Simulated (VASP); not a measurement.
# MnH2Se2 in VASP: a series of runs

The runs below take MnH2Se2 through single point, with PBE.

All numbers are computed with VASP 6.6.1; they aren't measurements. Logs are shortened: lines on timing, memory, paths and dates and some standing lists are left out, and cuts for length are marked.

## 1. The cell of the first run

The typed cell holds 5 atoms: a = 4.055 Å, b = 4.055 Å, c = 5.590 Å, α = 90.00°, β = 90.00°, γ = 60.00°.

## 2. Single point, PBE

The input, INCAR:

```
PREC = Accurate ; ENCUT = 520
EDIFF = 1E-6 ; ISMEAR = -1
SIGMA = 0.1 ; LREAL = False
LASPH = True ; NELM = 100
ALGO = Normal ; ISIF = 2
LWAVE = False ; LCHARG = False
GGA = PE ; NBANDS = 22
```

The input, KPOINTS:

```
regular mesh
0
Gamma
  5 5 3
```

The input, POSCAR:

```
MnH2Se2
1.0
    2.0274440000      3.5116330000      0.0000000000
   -2.0274440000      3.5116330000      0.0000000000
    0.0000000000      0.0000000000      5.5895080000
Mn Se H
1 2 2
Direct
    0.0000000000      0.0000000000      0.0000000000
    0.3333000000      0.3334000000      0.2260000000
    0.6667000000      0.6666000000      0.7740000000
    0.3333000000      0.3334000000      0.4460000000
    0.6667000000      0.6666000000      0.5540000000
```

Potentials or basis: VASP PAW PBE potentials, release 64 (Mn_pv, Se, H).

Started as:

```console
$ cat potpaw_PBE.64/Mn_pv/POTCAR potpaw_PBE.64/Se/POTCAR potpaw_PBE.64/H/POTCAR > POTCAR
$ mpirun -np 1 vasp_std > vasp.out
```

OUTCAR:

```text
PREC = Accurate
   ENCUT = 520
   EDIFF = 1E-6
   ISMEAR = -1
   LREAL = False
   LASPH = True
   NELM = 100
   ISIF = 2
   GGA = PE

 ion  position               nearest neighbor table
   1  0.000  0.000  0.000-   3 2.66   2 2.66   3 2.66   2 2.66   3 2.66   2 2.66
   2  0.333  0.333  0.226-   4 1.23   1 2.66   1 2.66   1 2.66
   3  0.667  0.667  0.774-   5 1.23   1 2.66   1 2.66   1 2.66
   4  0.333  0.333  0.446-   2 1.23
   5  0.667  0.667  0.554-   3 1.23

  LATTYP: Found a hexagonal cell.
 ALAT       =     4.0548853868
 C/A-ratio  =     1.3784626363

  Lattice vectors:

 A1 = (   2.0274440000,  -3.5116330000,   0.0000000000)
 A2 = (   2.0274440000,   3.5116330000,   0.0000000000)
 A3 = (   0.0000000000,   0.0000000000,   5.5895080000)

Analysis of symmetry for initial positions (statically):
=====================================================================
 Subroutine PRICEL returns:
 Original cell was already a primitive cell.

 Routine SETGRP: Setting up the symmetry group for a
 hexagonal supercell.

 Subroutine GETGRP returns: Found  4 space group operations
 (whereof  4 operations were pure point group operations)
 out of a pool of 24 trial point group operations.

The static configuration has the point symmetry C_2h.

Analysis of symmetry for dynamics (positions and initial velocities):
=====================================================================
 Subroutine PRICEL returns:
 Original cell was already a primitive cell.

 Routine SETGRP: Setting up the symmetry group for a
 hexagonal supercell.

 Subroutine GETGRP returns: Found  4 space group operations
 (whereof  4 operations were pure point group operations)
 out of a pool of 24 trial point group operations.

The dynamic configuration has the point symmetry C_2h.

 Subroutine INISYM returns: Found  4 space group operations
 (whereof  4 operations are pure point group operations),
 and found     1 'primitive' translations

----------------------------------------------------------------------------------------

                                     Primitive cell

  volume of cell :      79.5906

  direct lattice vectors                    reciprocal lattice vectors
     2.027444000  3.511633000  0.000000000     0.246615936  0.142383899  0.000000000
    -2.027444000  3.511633000  0.000000000    -0.246615936  0.142383899  0.000000000
     0.000000000  0.000000000  5.589508000     0.000000000  0.000000000  0.178906623

  length of vectors
     4.054885387  4.054885387  5.589508000     0.284767615  0.284767615  0.178906623

  position of ions in fractional coordinates (direct lattice)
     0.000000000  0.000000000  0.000000000
     0.333300000  0.333400000  0.226000000
     0.666700000  0.666600000  0.774000000
     0.333300000  0.333400000  0.446000000
     0.666700000  0.666600000  0.554000000

  ion indices of the primitive-cell ions
   primitive index   ion index
                 1           1
                 2           2
                 3           3
                 4           4
                 5           5

----------------------------------------------------------------------------------------

 KPOINTS: regular mesh

Automatic generation of k-mesh.
 Grid dimensions read from file:
 generate k-points for:    5    5    3

 Generating k-lattice:

  Cartesian coordinates                     Fractional coordinates (reciprocal lattice)
     0.049323187  0.028476780  0.000000000     0.200000000 -0.000000000  0.000000000
    -0.049323187  0.028476780  0.000000000    -0.000000000  0.200000000  0.000000000
     0.000000000  0.000000000  0.059635541     0.000000000  0.000000000  0.333333333

  Length of vectors
     0.056953523  0.056953523  0.059635541

  Shift w.r.t. Gamma in fractional coordinates (k-lattice)
     0.000000000  0.000000000  0.000000000

 Subroutine IBZKPT returns following result:
 ===========================================

 Found     24 irreducible k-points:

 Following reciprocal coordinates:
            Coordinates               Weight
  0.000000  0.000000  0.000000      1.000000
  0.200000  0.000000  0.000000      4.000000
  0.000000  0.200000  0.000000      2.000000
  0.400000  0.000000  0.000000      4.000000
  0.000000  0.400000  0.000000      2.000000
  0.400000  0.200000  0.000000      2.000000
[... 16 lines left out ...]
 -0.200000  0.400000  0.333333      4.000000
  0.400000 -0.200000  0.333333      4.000000
   k-points           NKPTS =     24   k-points in BZ     NKDIM =     24   number of bands    NBANDS=     22
   number of dos      NEDOS =    301   number of ions     NIONS =      5
   total plane-waves  NPLWV =  37800
   dimension x,y,z NGX =    30 NGY =   30 NGZ =   42
   dimension x,y,z NGXF=    60 NGYF=   60 NGZF=   84
   ions per type =               1   2   2
   NGX,Y,Z   is equivalent  to a cutoff of  12.30, 12.30, 12.49 a.u.
   NGXF,Y,Z  is equivalent  to a cutoff of  24.60, 24.60, 24.98 a.u.
 SYSTEM =  unknown system
   PREC   = accura    normal or accurate (medium, high low for compatibility)
   ISTART =      0    job   : 0-new  1-cont  2-samecut
   ICHARG =      2    charge: 1-file 2-atom 10-const
   ISPIN  =      1    spin polarized calculation?
   LNONCOLLINEAR =      F non collinear calculations
   LSORBIT =      F    spin-orbit coupling
   LASPH  =      T    aspherical Exc in radial PAW
   ENCUT  =  520.0 eV  38.22 Ry    6.18 a.u.   7.54  7.54 10.39*2*pi/ulx,y,z
   NELM   =    100;   NELMIN=  2; NELMDL= -5     # of ELM steps
   EDIFF  = 0.1E-05   stopping-criterion for ELM
   LREAL  =      F    real-space projection
   EDIFFG = 0.1E-04   stopping-criterion for IOM
   NSW    =      0    number of steps for IOM
   IBRION =     -1    ionic relax: 0-MD 1-quasi-New 2-CG
   NFREE  =      0    steps in history (QN), initial steepest desc. (CG)
   ISIF   =      2    stress and relaxation
   ISYM   =      2    0-nonsym 1-usesym 2-fastsym
   POTIM  = 0.5000    time-step for ionic-motion
   TEBEG  =    0.0;   TEEND  =   0.0 temperature during run
   PSTRESS=    0.0 pullay stress
   NELECT =      27.0000    total number of electrons
   NUPDOWN=      -1.0000    fix difference up-down
   EMIN   =  10.00;   EMAX   =-10.00  energy-range for DOS
   EFERMI =   0.00;   METHOD = LEGACY
   ISMEAR =    -1;   SIGMA  =   0.10  broadening in eV -4-tet -1-fermi 0-gaus
   EFERMI_NEDOS =   21; number of points for ismear=-14 and -15
   IALGO  =     38    algorithm
   IMIX   =      4    mixing-type and parameters
     AMIX     =   0.40;   BMIX     =  1.00
     AMIX_MAG =   1.60;   BMIX_MAG =  1.00
  volume/ion in A,a.u.               =      15.92       107.42
  Fermi-wavevector in a.u.,A,eV,Ry     =   1.141762  2.157617 17.736831  1.303620
  Thomas-Fermi vector in A             =   2.278461
   LORBIT       =      0    0 simple, 1 ext, 2 COOP (PROOUT), +10 PAW based schemes
   GGA     = PE    functional components
   LHFCALC =     F    Hartree Fock is set to
   AEXX    =    0.0000 exact exchange contribution
   IVDW    =     0    specifies the selected vdW correction
   LEPSILON=     F    determine dielectric tensor
   LRPA    =     F    only Hartree local field effects (RPA)
 non-spin polarized calculation
  energy-cutoff  :      520.00
  volume of cell :       79.59
 maximum number of plane-waves:      2163
 NGX is ok and might be reduce to    30
   NGX = 15   NGY = 15   NGZ = 21

 number of electron      27.0000014 magnetization

 Free energy of the ion-electron system (eV)
  ---------------------------------------------------
  ext. energy  EPLUGINS =         0.00000000
  ---------------------------------------------------
  free energy    TOTEN  =       -19.46141531 eV

  energy without entropy =      -19.22507608  energy(sigma->0) =      -19.34324569

 E-fermi :   3.4473     XC(G=0):  -9.2747

 val. band max:        3.3760410166   @ k =   0.2000   0.4000   0.0000
 cond. band min:       4.0884160806   @ k =   0.4000   0.4000   0.3333
 fundamental gap:      0.7123750640
 Fermi energy:         3.4473034608

 k-point     1 :       0.0000    0.0000    0.0000
  band No.  band energies     occupation
      1     -44.1380      2.00000
      2     -44.1378      2.00000
      3     -44.0875      2.00000
      4     -12.1122      2.00000
      5     -10.7621      2.00000
      6      -4.7508      2.00000
[... 14 lines left out ...]
     21      10.4767      0.00000
     22      12.7213      0.00000

 k-point     2 :       0.2000    0.0000    0.0000
  band No.  band energies     occupation
      1     -44.1387      2.00000
      2     -44.1381      2.00000
      3     -44.0873      2.00000
      4     -11.9284      2.00000
      5     -10.8040      2.00000
      6      -4.4560      2.00000
[... 14 lines left out ...]
     21      10.5866      0.00000
     22      11.1578      0.00000

 k-point     3 :       0.0000    0.2000    0.0000
  band No.  band energies     occupation
      1     -44.1386      2.00000
      2     -44.1381      2.00000
      3     -44.0873      2.00000
      4     -11.9285      2.00000
      5     -10.8040      2.00000
      6      -4.4561      2.00000
[... 14 lines left out ...]
     21      10.5861      0.00000
     22      11.1579      0.00000

 k-point     4 :       0.4000    0.0000    0.0000
  band No.  band energies     occupation
      1     -44.1400      2.00000
      2     -44.1384      2.00000
      3     -44.0872      2.00000
      4     -11.5251      2.00000
      5     -10.9662      2.00000
      6      -3.7069      2.00000
[... 14 lines left out ...]
     21      10.3696      0.00000
     22      11.2178      0.00000

 k-point     5 :       0.0000    0.4000    0.0000
  band No.  band energies     occupation
      1     -44.1400      2.00000
      2     -44.1385      2.00000
      3     -44.0872      2.00000
      4     -11.5253      2.00000
      5     -10.9659      2.00000
      6      -3.7074      2.00000
[... 14 lines left out ...]
     21      10.3704      0.00000
     22      11.2186      0.00000

 k-point     6 :       0.4000    0.2000    0.0000
  band No.  band energies     occupation
      1     -44.1396      2.00000
      2     -44.1385      2.00000
      3     -44.0872      2.00000
      4     -11.6286      2.00000
      5     -10.9084      2.00000
      6      -3.9296      2.00000
[... 14 lines left out ...]
     21      10.6474      0.00000
     22      10.9260      0.00000

 k-point     7 :       0.2000    0.4000    0.0000
  band No.  band energies     occupation
      1     -44.1395      2.00000
      2     -44.1386      2.00000
      3     -44.0872      2.00000
      4     -11.6287      2.00000
      5     -10.9083      2.00000
      6      -3.9297      2.00000
[... 324 lines left out ...]
      6      -3.8667      2.00000
[... 14 lines left out ...]
     21      10.5977      0.00000
     22      11.3552      0.00000

 k-point    21 :      -0.2000   -0.4000    0.3333
  band No.  band energies     occupation
      1     -44.1395      2.00000
      2     -44.1386      2.00000
      3     -44.0872      2.00000
      4     -11.4737      2.00000
      5     -11.0810      2.00000
      6      -3.8668      2.00000
[... 14 lines left out ...]
     21      10.5974      0.00000
     22      11.3559      0.00000

 k-point    22 :      -0.4000    0.2000    0.3333
  band No.  band energies     occupation
      1     -44.1400      2.00000
      2     -44.1389      2.00000
      3     -44.0871      2.00000
      4     -11.2679      2.00000
      5     -11.1206      2.00000
      6      -3.4962      2.00000
[... 14 lines left out ...]
     21      10.9444      0.00000
     22      12.0941      0.00000

 k-point    23 :      -0.2000    0.4000    0.3333
  band No.  band energies     occupation
      1     -44.1399      2.00000
      2     -44.1390      2.00000
      3     -44.0871      2.00000
      4     -11.2682      2.00000
      5     -11.1203      2.00000
      6      -3.4965      2.00000
[... 14 lines left out ...]
     21      10.9446      0.00000
     22      12.0948      0.00000

 k-point    24 :       0.4000   -0.2000    0.3333
  band No.  band energies     occupation
      1     -44.1400      2.00000
      2     -44.1389      2.00000
      3     -44.0871      2.00000
      4     -11.2679      2.00000
      5     -11.1206      2.00000
      6      -3.4962      2.00000
[... 14 lines left out ...]
     21      10.9447      0.00000
     22      12.0947      0.00000

------------------------ aborting loop because EDIFF is reached ----------------------------------------

  FORCE on cell =-STRESS in cart. coord.  units (eV):
  Direction    XX          YY          ZZ          XY          YZ          ZX
  --------------------------------------------------------------------------------------
  -------------------------------------------------------------------------------------
  Total       -4.4639993     -4.4638658     21.1627423      0.0001089     -0.0005052      0.0008752
  in kB      -89.8613896    -89.8587031    426.0111436      0.0021929     -0.0101695      0.0176189
  external PRESSURE =      82.0970170 kB  Pullay stress =       0.0000000 kB

 VOLUME and BASIS-vectors are now :
 -----------------------------------------------------------------------------
  energy-cutoff  :      520.00
  volume of cell :       79.59
      direct lattice vectors                 reciprocal lattice vectors
     2.027444000  3.511633000  0.000000000     0.246615936  0.142383899  0.000000000
    -2.027444000  3.511633000  0.000000000    -0.246615936  0.142383899  0.000000000
     0.000000000  0.000000000  5.589508000     0.000000000  0.000000000  0.178906623

 POSITION                                       TOTAL-FORCE (eV/Angst)
 -----------------------------------------------------------------------------------
      0.00000      0.00000      0.00000        -0.000000     -0.000000      0.000000
     -0.00020      2.34121      1.26323         0.000559     -0.000323    -11.026495
      0.00020      4.68206      4.32628        -0.000559      0.000323     11.026495
     -0.00020      2.34121      2.49292         0.000085     -0.000049      9.565074
      0.00020      4.68206      3.09659        -0.000085      0.000049     -9.565074
 -----------------------------------------------------------------------------------
    total drift:                               -0.000000      0.000000     -0.000000

  FREE ENERGIE OF THE ION-ELECTRON SYSTEM (eV)
  ---------------------------------------------------
  free  energy   TOTEN  =       -19.4614153053 eV

  energy  without entropy=      -19.2250760833  energy(sigma->0) =      -19.34324569
```

It took 65 s on 1 thread of AMD EPYC 7R13, shared host; peak memory 0.17 GiB.

What came out:

```yaml
Free_energy: -19.4614 eV
Pressure: 8.2 GPa
Largest_force: 11.026 eV/Å
Band_gap_on_the_k_mesh: zero (an odd number of electrons rules out a gap without spin polarisation)
```

Forces on the atoms (eV/Å):
```
Mn    0.000   0.000   0.000
Se    0.001   0.000 -11.026
Se   -0.001   0.000  11.026
H     0.000   0.000   9.565
H     0.000   0.000  -9.565
```

Stress tensor (GPa, compression positive):
```
-8.99  0.00  0.00
 0.00 -8.99  0.00
 0.00  0.00 42.60
```

Levels at points of the mesh, in eV from the Fermi level:
| k point | band 11 | band 12 | band 13 | band 14 | band 15 | band 16 | band 17 | band 18 |
| --- | --- | --- | --- | --- | --- | --- | --- | --- |
| (0.00, 0.00, 0.00) | -1.30 | -0.35 | -0.35 | -0.29 | 1.27 | 1.28 | 2.38 | 2.77 |

Caveat: the k points lie up to 0.37 Å⁻¹ apart, too coarse for converged energies and pressures of a metal; the run has no spin polarisation; forces of over 1 eV/Å act on the atoms, so gaps and moduli don't describe the material at rest. With open d or f shells a metallic result of PBE can be an artefact of self-interaction; +U or a hybrid may open a gap.

(Part 1 of 2 ends here.)

The gap in the log of VASP goes by the Fermi energy; the results here count the filled bands.